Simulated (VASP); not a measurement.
# GaN (P6_3mc) in VASP: further runs, part 2 of 3

VASP 6.6.1. The steps go on from the part before.

### Step 3. Single point, PBE

INCAR

```
SYSTEM = GaN
  ALGO = Normal
  EDIFF = 1E-7
  ENCUT = 520
  GGA = PE
  ISIF = 2
  ISMEAR = 0
  LASPH = .TRUE.
  LCHARG = .FALSE.
  LREAL = .FALSE.
  LWAVE = .FALSE.
  NBANDS = 26
  NELM = 60
  PREC = Accurate
  SIGMA = 0.02
```

KPOINTS

```
k-points
0
G
  12 12 6
  0 0 0
```

POSCAR

```
GaN
1.0
    2.9917806367      0.0000000000      0.0000000000
   -1.4958903184      2.5909580339      0.0000000000
    0.0000000000      0.0000000000      4.8842274051
Ga N
2 2
Direct
    0.6666666667      0.3333333333      0.4996992641
    0.3333333333      0.6666666667      0.9996992641
    0.6666666667      0.3333333333      0.8753007359
    0.3333333333      0.6666666667      0.3753007359
```

Potentials or basis: VASP PAW PBE potentials, release 64 (Ga_d, N).

Run with:

```console
$ cat potpaw_PBE.64/Ga_d/POTCAR potpaw_PBE.64/N/POTCAR > POTCAR
$ mpirun -np 1 vasp_std > vasp.out
```

OUTCAR:

```text
SYSTEM = GaN
   EDIFF = 1E-7
   ENCUT = 520
   GGA = PE
   ISIF = 2
   ISMEAR = 0
   LASPH = .TRUE.
   LREAL = .FALSE.
   NELM = 60
   PREC = Accurate

 ion  position               nearest neighbor table
   1  0.667  0.333  0.500-   4 1.83   4 1.83   4 1.83   3 1.83
   2  0.333  0.667  1.000-   3 1.83   3 1.83   3 1.83   4 1.83
   3  0.667  0.333  0.875-   2 1.83   2 1.83   2 1.83   1 1.83
   4  0.333  0.667  0.375-   1 1.83   1 1.83   1 1.83   2 1.83

  LATTYP: Found a hexagonal cell.
 ALAT       =     2.9917806367
 C/A-ratio  =     1.6325486385

  Lattice vectors:

 A1 = (   2.9917806367,   0.0000000000,   0.0000000000)
 A2 = (  -1.4958903184,   2.5909580339,   0.0000000000)
 A3 = (   0.0000000000,   0.0000000000,   4.8842274051)

Analysis of symmetry for initial positions (statically):
=====================================================================
 Subroutine PRICEL returns:
 Original cell was already a primitive cell.

 Routine SETGRP: Setting up the symmetry group for a
 hexagonal supercell.

 Subroutine GETGRP returns: Found 12 space group operations
 (whereof  6 operations were pure point group operations)
 out of a pool of 24 trial point group operations.

The static configuration has the point symmetry C_3v.
 The point group associated with its full space group is C_6v.

Analysis of symmetry for dynamics (positions and initial velocities):
=====================================================================
 Subroutine PRICEL returns:
 Original cell was already a primitive cell.

 Routine SETGRP: Setting up the symmetry group for a
 hexagonal supercell.

 Subroutine GETGRP returns: Found 12 space group operations
 (whereof  6 operations were pure point group operations)
 out of a pool of 24 trial point group operations.

The dynamic configuration has the point symmetry C_3v.
 The point group associated with its full space group is C_6v.

 Subroutine INISYM returns: Found 12 space group operations
 (whereof  6 operations are pure point group operations),
 and found     1 'primitive' translations

----------------------------------------------------------------------------------------

                                     Primitive cell

  volume of cell :      37.8605

  direct lattice vectors                    reciprocal lattice vectors
     2.991780637  0.000000000  0.000000000     0.334249105  0.192978811  0.000000000
    -1.495890318  2.590958034  0.000000000     0.000000000  0.385957621  0.000000000
     0.000000000  0.000000000  4.884227405     0.000000000  0.000000000  0.204740672

  length of vectors
     2.991780637  2.991780637  4.884227405     0.385957621  0.385957621  0.204740672

  position of ions in fractional coordinates (direct lattice)
     0.666666667  0.333333333  0.499699264
     0.333333333  0.666666667  0.999699264
     0.666666667  0.333333333  0.875300736
     0.333333333  0.666666667  0.375300736

  ion indices of the primitive-cell ions
   primitive index   ion index
                 1           1
                 2           2
                 3           3
                 4           4

----------------------------------------------------------------------------------------

 KPOINTS: k-points

Automatic generation of k-mesh.
 Grid dimensions read from file:
 generate k-points for:   12   12    6

 Generating k-lattice:

  Cartesian coordinates                     Fractional coordinates (reciprocal lattice)
     0.027854092  0.016081568  0.000000000     0.083333333 -0.000000000  0.000000000
     0.000000000  0.032163135  0.000000000     0.000000000  0.083333333  0.000000000
     0.000000000  0.000000000  0.034123445     0.000000000  0.000000000  0.166666667

  Length of vectors
     0.032163135  0.032163135  0.034123445

  Shift w.r.t. Gamma in fractional coordinates (k-lattice)
     0.000000000  0.000000000  0.000000000

 Subroutine IBZKPT returns following result:
 ===========================================

 Found     76 irreducible k-points:

 Following reciprocal coordinates:
            Coordinates               Weight
  0.000000  0.000000  0.000000      1.000000
  0.083333 -0.000000  0.000000      6.000000
  0.166667 -0.000000  0.000000      6.000000
  0.250000 -0.000000  0.000000      6.000000
  0.333333 -0.000000  0.000000      6.000000
  0.416667 -0.000000  0.000000      6.000000
[... 16 lines left out ...]
  0.250000 -0.000000  0.166667     12.000000
  0.333333 -0.000000  0.166667     12.000000
 [... further k-points ...]
   k-points           NKPTS =     76   k-points in BZ     NKDIM =     76   number of bands    NBANDS=     26
   number of dos      NEDOS =    301   number of ions     NIONS =      4
   total plane-waves  NPLWV =  20736
   dimension x,y,z NGX =    24 NGY =   24 NGZ =   36
   dimension x,y,z NGXF=    48 NGYF=   48 NGZF=   72
   ions per type =               2   2
   NGX,Y,Z   is equivalent  to a cutoff of  13.34, 13.34, 12.25 a.u.
   NGXF,Y,Z  is equivalent  to a cutoff of  26.67, 26.67, 24.51 a.u.
 SYSTEM =  GaN
   PREC   = accura    normal or accurate (medium, high low for compatibility)
   ISTART =      0    job   : 0-new  1-cont  2-samecut
   ICHARG =      2    charge: 1-file 2-atom 10-const
   ISPIN  =      1    spin polarized calculation?
   LNONCOLLINEAR =      F non collinear calculations
   LSORBIT =      F    spin-orbit coupling
   LASPH  =      T    aspherical Exc in radial PAW
   ENCUT  =  520.0 eV  38.22 Ry    6.18 a.u.   5.56  5.56  9.08*2*pi/ulx,y,z
   NELM   =     60;   NELMIN=  2; NELMDL= -5     # of ELM steps
   EDIFF  = 0.1E-06   stopping-criterion for ELM
   LREAL  =      F    real-space projection
   EDIFFG = 0.1E-05   stopping-criterion for IOM
   NSW    =      0    number of steps for IOM
   IBRION =     -1    ionic relax: 0-MD 1-quasi-New 2-CG
   NFREE  =      0    steps in history (QN), initial steepest desc. (CG)
   ISIF   =      2    stress and relaxation
   ISYM   =      2    0-nonsym 1-usesym 2-fastsym
   POTIM  = 0.5000    time-step for ionic-motion
   TEBEG  =    0.0;   TEEND  =   0.0 temperature during run
   PSTRESS=    0.0 pullay stress
   NELECT =      36.0000    total number of electrons
   NUPDOWN=      -1.0000    fix difference up-down
   EMIN   =  10.00;   EMAX   =-10.00  energy-range for DOS
   EFERMI =   0.00;   METHOD = LEGACY
   ISMEAR =     0;   SIGMA  =   0.02  broadening in eV -4-tet -1-fermi 0-gaus
   EFERMI_NEDOS =   21; number of points for ismear=-14 and -15
   IALGO  =     38    algorithm
   IMIX   =      4    mixing-type and parameters
     AMIX     =   0.40;   BMIX     =  1.00
     AMIX_MAG =   1.60;   BMIX_MAG =  1.00
  volume/ion in A,a.u.               =       9.47        63.87
  Fermi-wavevector in a.u.,A,eV,Ry     =   1.609831  3.042140 35.260265  2.591556
  Thomas-Fermi vector in A             =   2.705478
   LORBIT       =      0    0 simple, 1 ext, 2 COOP (PROOUT), +10 PAW based schemes
   GGA     = PE    functional components
   LHFCALC =     F    Hartree Fock is set to
   AEXX    =    0.0000 exact exchange contribution
   IVDW    =     0    specifies the selected vdW correction
   LEPSILON=     F    determine dielectric tensor
   LRPA    =     F    only Hartree local field effects (RPA)
 non-spin polarized calculation
 Gauss-broadening in eV      SIGMA  =   0.02
  energy-cutoff  :      520.00
  volume of cell :       37.86
 maximum number of plane-waves:      1039
 NGX is ok and might be reduce to    24

 number of electron      36.0000033 magnetization

 Free energy of the ion-electron system (eV)
  ---------------------------------------------------
  ext. energy  EPLUGINS =         0.00000000
  ---------------------------------------------------
  free energy    TOTEN  =       -22.91256336 eV

  energy without entropy =      -22.91256336  energy(sigma->0) =      -22.91256336

 E-fermi :   7.7922     XC(G=0): -12.7150

 val. band max:        7.6024730234   @ k =   0.0000   0.0000   0.0000
 cond. band min:      10.7551047451   @ k =   0.0000   0.0000   0.0000
 fundamental gap:      3.1526317217
 Fermi energy:         7.7922441972

 k-point     1 :       0.0000    0.0000    0.0000
  band No.  band energies     occupation
      1     -10.1985      2.00000
      2      -8.6649      2.00000
      3      -6.1655      2.00000
      4      -6.1381      2.00000
      5      -6.1381      2.00000
      6      -6.0300      2.00000
[... 18 lines left out ...]
     25      20.7554      0.00000
     26      20.7554      0.00000
[... 644 lines left out ...]
      4      -5.9996      2.00000
      5      -5.9506      2.00000
      6      -5.7887      2.00000
[... 18 lines left out ...]
     25      20.0966      0.00000
     26      22.4773      0.00000

 [... further k-points ...]
[... 5 lines left out ...]
  --------------------------------------------------------------------------------------
  -------------------------------------------------------------------------------------
  Total       14.0647113     14.0647113     14.0857245     -0.0000000     -0.0000000      0.0000000
  in kB      595.1896934    595.1896934    596.0789280     -0.0000000     -0.0000000      0.0000000
  external PRESSURE =     595.4861049 kB  Pullay stress =       0.0000000 kB

 VOLUME and BASIS-vectors are now :
 -----------------------------------------------------------------------------
  energy-cutoff  :      520.00
  volume of cell :       37.86
      direct lattice vectors                 reciprocal lattice vectors
     2.991780637  0.000000000  0.000000000     0.334249105  0.192978811  0.000000000
    -1.495890318  2.590958034  0.000000000     0.000000000  0.385957621  0.000000000
     0.000000000  0.000000000  4.884227405     0.000000000  0.000000000  0.204740672

 POSITION                                       TOTAL-FORCE (eV/Angst)
 -----------------------------------------------------------------------------------
      1.49589      0.86365      2.44064        -0.000000      0.000000      0.000506
     -0.00000      1.72731      4.88276        -0.000000      0.000000      0.000506
      1.49589      0.86365      4.27517         0.000000     -0.000000     -0.000506
     -0.00000      1.72731      1.83305        -0.000000      0.000000     -0.000506
 -----------------------------------------------------------------------------------
    total drift:                               -0.000001     -0.000001     -0.000594

  FREE ENERGIE OF THE ION-ELECTRON SYSTEM (eV)
  ---------------------------------------------------
  free  energy   TOTEN  =       -22.9125633593 eV

  energy  without entropy=      -22.9125633593  energy(sigma->0) =      -22.91256336
```

OSZICAR:

```text
N       E                     dE             d eps       ncg     rms          rms(c)
DAV:   1     0.272093270933E+03    0.27209E+03   -0.17561E+04  4514   0.273E+03
DAV:   2     0.520524008778E+01   -0.26689E+03   -0.25119E+03  4160   0.485E+02
DAV:   3    -0.267370375253E+02   -0.31942E+02   -0.31545E+02  4726   0.142E+02
DAV:   4    -0.276645508293E+02   -0.92751E+00   -0.92433E+00  4596   0.257E+01
DAV:   5    -0.276839785115E+02   -0.19428E-01   -0.19412E-01  4866   0.367E+00    0.121E+01
DAV:   6    -0.228161152110E+02    0.48679E+01   -0.97260E+00  6562   0.583E+01    0.322E+00
DAV:   7    -0.229332267410E+02   -0.11711E+00   -0.21769E+00  4210   0.104E+01    0.302E+00
DAV:   8    -0.229246944439E+02    0.85323E-02   -0.13665E-01  5474   0.714E+00    0.649E-01
DAV:   9    -0.229119453348E+02    0.12749E-01   -0.46237E-02  6412   0.453E+00    0.233E-01
DAV:  10    -0.229125216834E+02   -0.57635E-03   -0.45147E-03  4226   0.538E-01    0.752E-02
DAV:  11    -0.229125598559E+02   -0.38173E-04   -0.28725E-04  6664   0.349E-01    0.134E-02
DAV:  12    -0.229125629915E+02   -0.31355E-05   -0.40730E-05  5832   0.944E-02    0.105E-02
DAV:  13    -0.229125633017E+02   -0.31021E-06   -0.33825E-06  5390   0.165E-02    0.359E-03
DAV:  14    -0.229125633593E+02   -0.57570E-07   -0.90492E-07  5300   0.901E-03
   1 F= -.22912563E+02 E0= -.22912563E+02  d E =-.207091E-43
```

Wall time 50 s (1 thread of Intel Xeon Platinum 8259CL at 2.50GHz (Skylake/Cascade Lake), shared host); peak memory 0.19 GiB.

What came out:

```yaml
Free_energy: -22.9126 eV
Pressure: 59.5 GPa
Band_gap_on_the_k_mesh: 3.15 eV
```

Stress tensor (GPa, compression positive):
```
59.52  0.00  0.00
 0.00 59.52  0.00
 0.00  0.00 59.61
```

Caveat: the cell stands under pressure. A k mesh can miss the band edges.

### Step 4. Single point, PBE

This run uses another cell than the first one, of 10.32 Å³/atom.

INCAR

```
SYSTEM = GaN
PREC = Accurate
ENCUT = 520
EDIFF = 1E-6
ISMEAR = 0
SIGMA = 0.02
LREAL = .False.
LASPH = .True.
NELM = 80
ALGO = Normal
ISIF = 2
LWAVE = .False.
LCHARG = .False.
GGA = PE
NBANDS = 26
```

KPOINTS

```
regular mesh
0
Gamma
  12 12 6
  0 0 0
```

POSCAR

```
GaN
1.0
    3.0806842341      0.0000000000      0.0000000000
   -1.5403421171      2.6679508078      0.0000000000
    0.0000000000      0.0000000000      5.0211894435
Ga N
2 2
Direct
    0.6666666667      0.3333333333      0.4993425766
    0.3333333333      0.6666666667      0.9993425766
    0.6666666667      0.3333333333      0.8756574234
    0.3333333333      0.6666666667      0.3756574234
```

Potentials or basis: VASP PAW PBE potentials, release 64 (Ga_d, N).

Run with:

```console
$ cat potpaw_PBE.64/Ga_d/POTCAR potpaw_PBE.64/N/POTCAR > POTCAR
$ mpirun -np 1 vasp_std > vasp.out
```

OUTCAR:

```text
SYSTEM = GaN
   PREC = Accurate
   ENCUT = 520
   EDIFF = 1E-6
   ISMEAR = 0
   LREAL = .False.
   LASPH = .True.
   NELM = 80
   ISIF = 2
   GGA = PE

 ion  position               nearest neighbor table
   1  0.667  0.333  0.499-   4 1.88   4 1.88   4 1.88   3 1.89
   2  0.333  0.667  0.999-   3 1.88   3 1.88   3 1.88   4 1.89
   3  0.667  0.333  0.876-   2 1.88   2 1.88   2 1.88   1 1.89
   4  0.333  0.667  0.376-   1 1.88   1 1.88   1 1.88   2 1.89

  LATTYP: Found a hexagonal cell.
 ALAT       =     3.0806842341
 C/A-ratio  =     1.6298942254

  Lattice vectors:

 A1 = (   3.0806842341,   0.0000000000,   0.0000000000)
 A2 = (  -1.5403421171,   2.6679508078,   0.0000000000)
 A3 = (   0.0000000000,   0.0000000000,   5.0211894435)

Analysis of symmetry for initial positions (statically):
=====================================================================
 Subroutine PRICEL returns:
 Original cell was already a primitive cell.

 Routine SETGRP: Setting up the symmetry group for a
 hexagonal supercell.

[... 167 lines left out ...]
  ext. energy  EPLUGINS =         0.00000000
  ---------------------------------------------------
  free energy    TOTEN  =       -23.84485431 eV

  energy without entropy =      -23.84485431  energy(sigma->0) =      -23.84485431

 E-fermi :   6.6467     XC(G=0): -12.2255

 val. band max:        6.4925698109   @ k =   0.0000   0.0000   0.0000
 cond. band min:       9.0832528327   @ k =   0.0000   0.0000   0.0000
 fundamental gap:      2.5906830218
 Fermi energy:         6.6467195194

 k-point     1 :       0.0000    0.0000    0.0000
  band No.  band energies     occupation
      1     -10.4190      2.00000
      2      -9.1650      2.00000
      3      -7.0738      2.00000
      4      -7.0538      2.00000
      5      -7.0538      2.00000
      6      -6.9699      2.00000
[... 685 lines left out ...]
     25      18.4520      0.00000
     26      20.5208      0.00000

 [... further k-points ...]
[... 5 lines left out ...]
  --------------------------------------------------------------------------------------
  -------------------------------------------------------------------------------------
  Total        7.6917374      7.6917374      7.7020359     -0.0000000      0.0000000      0.0000000
  in kB      298.6093637    298.6093637    299.0091709     -0.0000000      0.0000000      0.0000000
  external PRESSURE =     298.7426328 kB  Pullay stress =       0.0000000 kB

 VOLUME and BASIS-vectors are now :
 -----------------------------------------------------------------------------
  energy-cutoff  :      520.00
  volume of cell :       41.27
      direct lattice vectors                 reciprocal lattice vectors
     3.080684234  0.000000000  0.000000000     0.324603213  0.187409752  0.000000000
    -1.540342117  2.667950808  0.000000000     0.000000000  0.374819505  0.000000000
     0.000000000  0.000000000  5.021189443     0.000000000  0.000000000  0.199155999

 POSITION                                       TOTAL-FORCE (eV/Angst)
 -----------------------------------------------------------------------------------
      1.54034      0.88932      2.50729         0.000000     -0.000000      0.005536
     -0.00000      1.77863      5.01789        -0.000000      0.000000      0.005536
      1.54034      0.88932      4.39684        -0.000000      0.000000     -0.005536
     -0.00000      1.77863      1.88625         0.000000      0.000000     -0.005536
 -----------------------------------------------------------------------------------
    total drift:                               -0.000000      0.000000     -0.000187

  FREE ENERGIE OF THE ION-ELECTRON SYSTEM (eV)
  ---------------------------------------------------
  free  energy   TOTEN  =       -23.8448543098 eV

  energy  without entropy=      -23.8448543098  energy(sigma->0) =      -23.84485431
```

OSZICAR:

```text
N       E                     dE             d eps       ncg     rms          rms(c)
DAV:   1     0.279815858096E+03    0.27982E+03   -0.17669E+04  4412   0.268E+03
DAV:   2     0.622391428279E+01   -0.27359E+03   -0.25779E+03  4296   0.495E+02
DAV:   3    -0.271851520978E+02   -0.33409E+02   -0.32983E+02  4670   0.142E+02
DAV:   4    -0.282093496553E+02   -0.10242E+01   -0.10205E+01  4590   0.266E+01
DAV:   5    -0.282313792132E+02   -0.22030E-01   -0.22010E-01  4814   0.384E+00    0.115E+01
DAV:   6    -0.237504798816E+02    0.44809E+01   -0.98629E+00  6532   0.536E+01    0.309E+00
DAV:   7    -0.238633148103E+02   -0.11283E+00   -0.17459E+00  4200   0.947E+00    0.284E+00
DAV:   8    -0.238582550081E+02    0.50598E-02   -0.13019E-01  5614   0.613E+00    0.673E-01
DAV:   9    -0.238442086940E+02    0.14046E-01   -0.52582E-02  6230   0.432E+00    0.272E-01
DAV:  10    -0.238448938910E+02   -0.68520E-03   -0.39591E-03  4230   0.544E-01    0.876E-02
DAV:  11    -0.238448468948E+02    0.46996E-04   -0.65614E-04  5750   0.485E-01    0.194E-02
DAV:  12    -0.238448524186E+02   -0.55237E-05   -0.72575E-05  5284   0.104E-01    0.841E-03
DAV:  13    -0.238448541709E+02   -0.17523E-05   -0.11521E-05  5408   0.281E-02    0.166E-03
DAV:  14    -0.238448543098E+02   -0.13895E-06   -0.10819E-06  2902   0.771E-03
   1 F= -.23844854E+02 E0= -.23844854E+02  d E =-.414469E-30
```

Wall time 51 s (1 thread of Intel Xeon Platinum 8259CL at 2.50GHz (Skylake/Cascade Lake), shared host); peak memory 0.2 GiB.

Results:

```
Free energy            : -23.8449 eV
Pressure               : 29.9 GPa
Largest force          : 0.006 eV/Å
Band gap on the k mesh : 2.59 eV
```

Forces in eV/Å, atoms in the order of the input:
```
Ga   0.000  0.000  0.006
Ga   0.000  0.000  0.006
N    0.000  0.000 -0.006
N    0.000  0.000 -0.006
```

Levels at points of the mesh, in eV from the valence-band top:
```tsv
k point	band 16	band 17	band 18	band 19	band 20	band 21
(0.00, 0.00, 0.00)	-0.06	0.00	0.00	2.59	4.94	9.77
(0.50, 0.00, 0.00)	-3.12	-2.52	-1.13	5.35	6.04	6.44
(0.00, 0.00, 0.50)	-0.60	-0.60	-0.60	4.91	4.91	9.01
(0.50, 0.00, 0.50)	-2.20	-2.13	-2.13	4.71	4.71	8.40
```

Caveat: the cell stands under pressure.

### Step 5. Single point, PBE

This run uses another cell than the first one, of 10.92 Å³/atom.

INCAR

```
  PREC = Accurate
  ENCUT = 520
  EDIFF = 1E-7
  ISMEAR = 0
  SIGMA = 0.02
  LREAL = False
  LASPH = True
  NELM = 100
  ALGO = Normal
  ISIF = 2
  LWAVE = False
  LCHARG = False
  GGA = PE
  NBANDS = 26
```

KPOINTS

```
Automatic mesh
0
Gamma
  12 12 6
```

POSCAR

```
GaN
1.0
    3.1398874856      0.0000000000      0.0000000000
   -1.5699437428      2.7192223276      0.0000000000
    0.0000000000      0.0000000000      5.1158582745
Ga N
2 2
Direct
    0.6666666667      0.3333333333      0.4992406595
    0.3333333333      0.6666666667      0.9992406595
    0.6666666667      0.3333333333      0.8757593405
    0.3333333333      0.6666666667      0.3757593405
```

Run with:

```console
$ cat potpaw_PBE.64/Ga_d/POTCAR potpaw_PBE.64/N/POTCAR > POTCAR
$ mpirun -np 1 vasp_std > vasp.out
```

Run time: 55 s. Hardware: 1 thread of Intel Xeon Platinum 8259CL at 2.50GHz (Skylake/Cascade Lake), shared host; peak memory 0.2 GiB.

The run converged. Its results:

* Free energy: -24.1783 eV
* Pressure: 14.9 GPa
* Band gap on the k mesh: 2.21 eV

Forces in eV/Å, atoms in the order of the input:
```
Ga   0.000  0.000  0.003
Ga   0.000  0.000  0.003
N    0.000  0.000 -0.003
N    0.000  0.000 -0.003
```

Levels at points of the mesh, in eV from the valence-band top:
| k point | band 16 | band 17 | band 18 | band 19 | band 20 | band 21 |
| --- | --- | --- | --- | --- | --- | --- |
| (0.00, 0.00, 0.00) | -0.05 | 0.00 | 0.00 | 2.21 | 4.55 | 9.45 |
| (0.50, 0.00, 0.00) | -2.90 | -2.34 | -1.05 | 5.19 | 5.82 | 6.18 |
| (0.00, 0.00, 0.50) | -0.56 | -0.56 | -0.56 | 4.54 | 4.54 | 8.71 |
| (0.50, 0.00, 0.50) | -2.05 | -1.99 | -1.99 | 4.54 | 4.54 | 8.05 |

Caveat: the cell stands under pressure.

(Continued in part 3 of 3.)
